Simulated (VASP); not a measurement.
Wanted: the native input for a VASP 6.6.1 run.

| Property | Result |
| --- | --- |
| Task | single point |
| Functional | BLYP |
| Potentials or basis | VASP PAW PBE potentials, release 64 (Nb_sv) |
| Cutoff | 400 eV |
| k mesh | 6 × 6 × 6 |
| Occupations | fermi-dirac, width 0.05 eV |
| Spin | no spin polarisation |
| Dipole correction | no |
| k mesh for the DOS | 9 × 9 × 9 |
| Occupations for the DOS | tetrahedron |
| Further INCAR settings | ALGO = Normal; EDIFF = 1e-06; NBANDS = 12 |

The system is Nb.

```xyz
1
Lattice="-1.6640 1.6640 1.6640 1.6640 -1.6640 1.6640 1.6640 1.6640 -1.6640" Properties=species:S:1:pos:R:3 pbc="T T T"
Nb    0.0000    0.0000    0.0000
```

One way to write it, as run:

POSCAR

```
Nb
1.0
   -1.6639500000      1.6639500000      1.6639500000
    1.6639500000     -1.6639500000      1.6639500000
    1.6639500000      1.6639500000     -1.6639500000
Nb
1
Direct
    0.0000000000      0.0000000000      0.0000000000
```

INCAR.step1

```
AGGAC = 1.0
AGGAX = 1.0
ALDAC = 0.0
ALDAX = 1.0
ALGO = Normal
EDIFF = 1E-6
ENCUT = 400
GGA = B5
GGA_COMPAT = False
ISIF = 2
ISMEAR = -1
LASPH = True
LCHARG = True
LMAXMIX = 4
LORBIT = 11
LREAL = False
LWAVE = False
NBANDS = 12
NEDOS = 2001
NELM = 120
PREC = Accurate
SIGMA = 0.05
```

KPOINTS.step1

```
k-points
0
Gamma
  6 6 6
```

INCAR.step2

```
AGGAC = 1.0
AGGAX = 1.0
ALDAC = 0.0
ALDAX = 1.0
ALGO = Normal
EDIFF = 1E-6
ENCUT = 400
GGA = B5
GGA_COMPAT = False
ICHARG = 11
ISIF = 2
ISMEAR = -5
LASPH = True
LCHARG = False
LMAXMIX = 4
LORBIT = 10
LREAL = False
LWAVE = False
NBANDS = 12
NEDOS = 1001
NELM = 120
PREC = Accurate
SIGMA = 0.05
```

KPOINTS.step2

```
k-points
0
Gamma
  9 9 9
```

Potentials or basis: VASP PAW PBE potentials, release 64 (Nb_sv).

Run with:

```console
$ cat potpaw_PBE.64/Nb_sv/POTCAR > POTCAR
$ cp INCAR.step1 INCAR
$ cp KPOINTS.step1 KPOINTS
$ mpirun -np 1 vasp_std > vasp.out
$ cp INCAR.step2 INCAR
$ cp KPOINTS.step2 KPOINTS
$ mpirun -np 1 vasp_std > vasp.out
```

It gave:

The valence electrons inside the program's atomic spheres are Nb 10.78.

Caveat: the k points lie up to 0.45 Å⁻¹ apart.

Wall time 17 s on 1 thread of Intel Xeon 8259CL, on a shared host, peak memory 0.12 GiB.
